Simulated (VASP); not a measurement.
# HfGe (Pm-3m) in VASP: electric field gradients with PBE

Aim: the electric field gradients of HfGe with PBE.

Everything below comes from runs of VASP 6.6.1. Logs are shortened: lines on timing, memory, paths and dates and some standing lists are left out, and cuts for length are marked.

## 1. The cell of the first run

Symmetry: Pm-3m, No. 221, cubic system. Conventional cell: a = 3.501 Å, b = 3.501 Å, c = 3.501 Å, α = 90.00°, β = 90.00°, γ = 90.00°. Within 4.0 Å of Hf (site symmetry m-3m) lie 8 Ge at 3.03 Å and 6 Hf at 3.50 Å. Within 4.0 Å of Ge (site symmetry m-3m) lie 8 Hf at 3.03 Å and 6 Ge at 3.50 Å.

## 2. Electric field gradients, PBE

Input file INCAR:

```
SYSTEM = HfGe
PREC     = Accurate       ! precision mode
ENCUT    = 410            ! plane-wave cutoff, eV
EDIFF    = 1E-8           ! SCF threshold, eV
ISMEAR   = -1             ! smearing method
SIGMA    = 0.05           ! smearing width, eV
LREAL    = .FALSE.        ! projectors in reciprocal space
LASPH    = .TRUE.         ! aspherical terms in the spheres
NELM     = 120            ! most SCF steps
ALGO     = Normal         ! electronic algorithm
ISIF     = 2              ! what is computed and relaxed
LWAVE    = .FALSE.        ! write WAVECAR
LCHARG   = .FALSE.        ! write CHGCAR
GGA      = PE             ! functional
LEFG     = .TRUE.       
NBANDS   = 19             ! bands
GGA_COMPAT= .FALSE.
```

Input file KPOINTS:

```
regular mesh
0
G
  8 8 8
  0 0 0
```

Input file POSCAR:

```
HfGe
1.0
    3.5008378700      0.0000000000      0.0000000000
    0.0000000000      3.5008378700      0.0000000000
    0.0000000000      0.0000000000      3.5008378700
Hf Ge
1 1
Direct
    0.0000000000      0.0000000000      0.0000000000
    0.5000000000      0.5000000000      0.5000000000
```

Potentials or basis: VASP PAW PBE potentials, release 64 (Hf_pv, Ge_d).

Launch:

```sh
$ cat potpaw_PBE.64/Hf_pv/POTCAR potpaw_PBE.64/Ge_d/POTCAR > POTCAR
$ mpirun -np 1 vasp_std > vasp.out
```

OUTCAR:

```text
SYSTEM = HfGe
   PREC = Accurate
   ENCUT = 410
   EDIFF = 1E-8
   ISMEAR = -1
   LREAL = .FALSE.
   LASPH = .TRUE.
   NELM = 120
   ISIF = 2
   GGA = PE

 ion  position               nearest neighbor table
   1  0.000  0.000  0.000-   2 3.03   2 3.03   2 3.03   2 3.03   2 3.03   2 3.03   2 3.03   2 3.03

   2  0.500  0.500  0.500-   1 3.03   1 3.03   1 3.03   1 3.03   1 3.03   1 3.03   1 3.03   1 3.03

  LATTYP: Found a simple cubic cell.
 ALAT       =     3.5008378700

  Lattice vectors:

 A1 = (   3.5008378700,   0.0000000000,   0.0000000000)
 A2 = (   0.0000000000,   3.5008378700,   0.0000000000)
 A3 = (   0.0000000000,   0.0000000000,   3.5008378700)

Analysis of symmetry for initial positions (statically):
=====================================================================
 Subroutine PRICEL returns:
 Original cell was already a primitive cell.

 Routine SETGRP: Setting up the symmetry group for a
 simple cubic supercell.

 Subroutine GETGRP returns: Found 48 space group operations
 (whereof 48 operations were pure point group operations)
 out of a pool of 48 trial point group operations.

The static configuration has the point symmetry O_h .

Analysis of symmetry for dynamics (positions and initial velocities):
=====================================================================
 Subroutine PRICEL returns:
 Original cell was already a primitive cell.

 Routine SETGRP: Setting up the symmetry group for a
 simple cubic supercell.

 Subroutine GETGRP returns: Found 48 space group operations
 (whereof 48 operations were pure point group operations)
 out of a pool of 48 trial point group operations.

The dynamic configuration has the point symmetry O_h .

 Subroutine INISYM returns: Found 48 space group operations
 (whereof 48 operations are pure point group operations),
 and found     1 'primitive' translations

----------------------------------------------------------------------------------------

                                     Primitive cell

  volume of cell :      42.9058

  direct lattice vectors                    reciprocal lattice vectors
     3.500837870  0.000000000  0.000000000     0.285645905  0.000000000  0.000000000
     0.000000000  3.500837870  0.000000000     0.000000000  0.285645905  0.000000000
     0.000000000  0.000000000  3.500837870     0.000000000  0.000000000  0.285645905

  length of vectors
     3.500837870  3.500837870  3.500837870     0.285645905  0.285645905  0.285645905

  position of ions in fractional coordinates (direct lattice)
     0.000000000  0.000000000  0.000000000
     0.500000000  0.500000000  0.500000000

  ion indices of the primitive-cell ions
   primitive index   ion index
                 1           1
                 2           2

----------------------------------------------------------------------------------------

 KPOINTS: regular mesh

Automatic generation of k-mesh.
 Grid dimensions read from file:
 generate k-points for:    8    8    8

 Generating k-lattice:

  Cartesian coordinates                     Fractional coordinates (reciprocal lattice)
     0.035705738  0.000000000  0.000000000     0.125000000  0.000000000  0.000000000
     0.000000000  0.035705738  0.000000000     0.000000000  0.125000000  0.000000000
     0.000000000  0.000000000  0.035705738     0.000000000  0.000000000  0.125000000

  Length of vectors
     0.035705738  0.035705738  0.035705738

  Shift w.r.t. Gamma in fractional coordinates (k-lattice)
     0.000000000  0.000000000  0.000000000

 Subroutine IBZKPT returns following result:
 ===========================================

 Found     35 irreducible k-points:

 Following reciprocal coordinates:
            Coordinates               Weight
  0.000000  0.000000  0.000000      1.000000
  0.125000  0.000000  0.000000      6.000000
  0.250000  0.000000  0.000000      6.000000
  0.375000  0.000000  0.000000      6.000000
  0.500000  0.000000  0.000000      3.000000
  0.125000  0.125000  0.000000     12.000000
[... 16 lines left out ...]
  0.375000  0.375000  0.125000     24.000000
  0.500000  0.375000  0.125000     24.000000
 [... further k-points ...]
   k-points           NKPTS =     35   k-points in BZ     NKDIM =     35   number of bands    NBANDS=     19
   number of dos      NEDOS =    301   number of ions     NIONS =      2
   total plane-waves  NPLWV =  13824
   dimension x,y,z NGX =    24 NGY =   24 NGZ =   24
   dimension x,y,z NGXF=    48 NGYF=   48 NGZF=   48
   ions per type =               1   1
   NGX,Y,Z   is equivalent  to a cutoff of  11.40, 11.40, 11.40 a.u.
   NGXF,Y,Z  is equivalent  to a cutoff of  22.79, 22.79, 22.79 a.u.
 SYSTEM =  HfGe
   PREC   = accura    normal or accurate (medium, high low for compatibility)
   ISTART =      0    job   : 0-new  1-cont  2-samecut
   ICHARG =      2    charge: 1-file 2-atom 10-const
   ISPIN  =      1    spin polarized calculation?
   LNONCOLLINEAR =      F non collinear calculations
   LSORBIT =      F    spin-orbit coupling
   LASPH  =      T    aspherical Exc in radial PAW
   ENCUT  =  410.0 eV  30.13 Ry    5.49 a.u.   5.78  5.78  5.78*2*pi/ulx,y,z
   NELM   =    120;   NELMIN=  2; NELMDL= -5     # of ELM steps
   EDIFF  = 0.1E-07   stopping-criterion for ELM
   LREAL  =      F    real-space projection
   EDIFFG = 0.1E-06   stopping-criterion for IOM
   NSW    =      0    number of steps for IOM
   IBRION =     -1    ionic relax: 0-MD 1-quasi-New 2-CG
   NFREE  =      0    steps in history (QN), initial steepest desc. (CG)
   ISIF   =      2    stress and relaxation
   ISYM   =      2    0-nonsym 1-usesym 2-fastsym
   POTIM  = 0.5000    time-step for ionic-motion
   TEBEG  =    0.0;   TEEND  =   0.0 temperature during run
   PSTRESS=    0.0 pullay stress
   NELECT =      24.0000    total number of electrons
   NUPDOWN=      -1.0000    fix difference up-down
   EMIN   =  10.00;   EMAX   =-10.00  energy-range for DOS
   EFERMI =   0.00;   METHOD = LEGACY
   ISMEAR =    -1;   SIGMA  =   0.05  broadening in eV -4-tet -1-fermi 0-gaus
   EFERMI_NEDOS =   21; number of points for ismear=-14 and -15
   IALGO  =     38    algorithm
   IMIX   =      4    mixing-type and parameters
     AMIX     =   0.40;   BMIX     =  1.00
     AMIX_MAG =   1.60;   BMIX_MAG =  1.00
  volume/ion in A,a.u.               =      21.45       144.77
  Fermi-wavevector in a.u.,A,eV,Ry     =   1.348880  2.549013 24.755483  1.819477
  Thomas-Fermi vector in A             =   2.476512
   LORBIT       =      0    0 simple, 1 ext, 2 COOP (PROOUT), +10 PAW based schemes
   GGA     = PE    functional components
   LHFCALC =     F    Hartree Fock is set to
   AEXX    =    0.0000 exact exchange contribution
   IVDW    =     0    specifies the selected vdW correction
   LEPSILON=     F    determine dielectric tensor
   LRPA    =     F    only Hartree local field effects (RPA)
 non-spin polarized calculation
  energy-cutoff  :      410.00
  volume of cell :       42.91
 maximum number of plane-waves:       840
 NGX is ok and might be reduce to    24

 number of electron      23.9999996 magnetization

 Free energy of the ion-electron system (eV)
  ---------------------------------------------------
  ext. energy  EPLUGINS =         0.00000000
  ---------------------------------------------------
  free energy    TOTEN  =       -14.76848985 eV

  energy without entropy =      -14.74086020  energy(sigma->0) =      -14.75467503

 E-fermi :   5.3947     XC(G=0): -11.1066

 val. band max:        5.3920028360   @ k =   0.5000   0.2500   0.1250
 cond. band min:       5.4024039601   @ k =   0.2500   0.1250   0.0000
 fundamental gap:      0.0104011241
 Fermi energy:         5.3946739432

 k-point     1 :       0.0000    0.0000    0.0000
  band No.  band energies     occupation
      1     -25.7476      2.00000
      2     -25.7476      2.00000
      3     -25.7476      2.00000
      4     -18.6852      2.00000
      5     -18.6852      2.00000
      6     -18.6779      2.00000
[... 11 lines left out ...]
     18       9.0235      0.00000
     19      15.9604      0.00000

 k-point     2 :       0.1250    0.0000    0.0000
  band No.  band energies     occupation
      1     -25.7715      2.00000
      2     -25.7457      2.00000
      3     -25.7457      2.00000
      4     -18.6850      2.00000
      5     -18.6818      2.00000
      6     -18.6783      2.00000
[... 476 lines left out ...]
 k-point    24 :       0.5000    0.3750    0.1250
  band No.  band energies     occupation
      1     -25.8873      2.00000
      2     -25.8623      2.00000
      3     -25.7445      2.00000
      4     -18.6907      2.00000
      5     -18.6841      2.00000
      6     -18.6838      2.00000
[... 11 lines left out ...]
     18      11.1904      0.00000
     19      14.5307      0.00000

 [... further k-points ...]

------------------------ aborting loop because EDIFF is reached ----------------------------------------

  FORCE on cell =-STRESS in cart. coord.  units (eV):
  Direction    XX          YY          ZZ          XY          YZ          ZX
  --------------------------------------------------------------------------------------
  -------------------------------------------------------------------------------------
  Total       -3.1688809     -3.1688809     -3.1688809      0.0000000      0.0000000      0.0000000
  in kB     -118.3315352   -118.3315352   -118.3315352      0.0000000      0.0000000      0.0000000
  external PRESSURE =    -118.3315352 kB  Pullay stress =       0.0000000 kB

 VOLUME and BASIS-vectors are now :
 -----------------------------------------------------------------------------
  energy-cutoff  :      410.00
  volume of cell :       42.91
      direct lattice vectors                 reciprocal lattice vectors
     3.500837870  0.000000000  0.000000000     0.285645905  0.000000000  0.000000000
     0.000000000  3.500837870  0.000000000     0.000000000  0.285645905  0.000000000
     0.000000000  0.000000000  3.500837870     0.000000000  0.000000000  0.285645905

 POSITION                                       TOTAL-FORCE (eV/Angst)
 -----------------------------------------------------------------------------------
      0.00000      0.00000      0.00000         0.000000      0.000000      0.000000
      1.75042      1.75042      1.75042         0.000000      0.000000      0.000000
 -----------------------------------------------------------------------------------
    total drift:                                0.000000      0.000000     -0.000000

  FREE ENERGIE OF THE ION-ELECTRON SYSTEM (eV)
  ---------------------------------------------------
  free  energy   TOTEN  =       -14.7684898481 eV

  energy  without entropy=      -14.7408602028  energy(sigma->0) =      -14.75467503

 Electric field gradients (V/A^2)
---------------------------------------------------------------------
 ion       V_xx      V_yy      V_zz      V_xy      V_xz      V_yz
---------------------------------------------------------------------
   1       0.000     0.000    -0.000     0.000     0.000     0.000
   2      -0.000    -0.000     0.000     0.000    -0.000    -0.000
---------------------------------------------------------------------

 Electric field gradients after diagonalization (V/A^2)
 (convention: |V_zz| > |V_xx| > |V_yy|)
----------------------------------------------------------------------
 ion       V_xx      V_yy      V_zz     asymmetry (V_yy - V_xx)/ V_zz
----------------------------------------------------------------------
   1       0.000     0.000    -0.000       0.522
   2      -0.000     0.000    -0.000      -1.217
----------------------------------------------------------------------

           NMR quadrupolar parameters

 Cq : quadrupolar parameter    Cq=e*Q*V_zz/h
 eta: asymmetry parameters     (V_yy - V_xx)/ V_zz
 Q  : nuclear electric quadrupole moment in mb (millibarn)
----------------------------------------------------------------------
 ion       Cq(MHz)       eta       Q (mb)
----------------------------------------------------------------------
   1      -0.000       0.522       1.000
   2      -0.000      -1.217       1.000
----------------------------------------------------------------------
```

It took 12 s on 1 thread of Intel Xeon 8481C, shared host; peak memory 0.15 GiB.

Results:

| Property | Result |
| --- | --- |
| Free energy | -14.7685 eV |
| Pressure | -11.8 GPa |
| Band gap on the k mesh | zero (bands 12 and 13 overlap by 1.99 eV) |
| Largest electric field gradient by atom | under 0.05 V/Å² on every atom |

Levels at points of the mesh, in eV from the Fermi level:
| k point | band 8 | band 9 | band 10 | band 11 | band 12 | band 13 | band 14 | band 15 | band 16 | band 17 |
| --- | --- | --- | --- | --- | --- | --- | --- | --- | --- | --- |
| (0.00, 0.00, 0.00) | -24.07 | -10.69 | -1.19 | -1.19 | 1.63 | 1.63 | 1.63 | 3.06 | 3.06 | 3.06 |
| (0.50, 0.00, 0.00) | -24.06 | -8.48 | -5.80 | -0.42 | -0.35 | -0.35 | 3.32 | 4.26 | 6.43 | 6.47 |
| (0.50, 0.50, 0.00) | -24.05 | -7.95 | -2.75 | -2.75 | -1.74 | 1.48 | 1.48 | 3.24 | 3.60 | 4.56 |
| (0.50, 0.50, 0.50) | -24.05 | -5.93 | -3.74 | -3.74 | -3.74 | 3.20 | 3.20 | 3.20 | 4.69 | 4.69 |

Caveat: the cell stands under tension; spin-orbit coupling is left out, which moves the levels of the heavy elements.
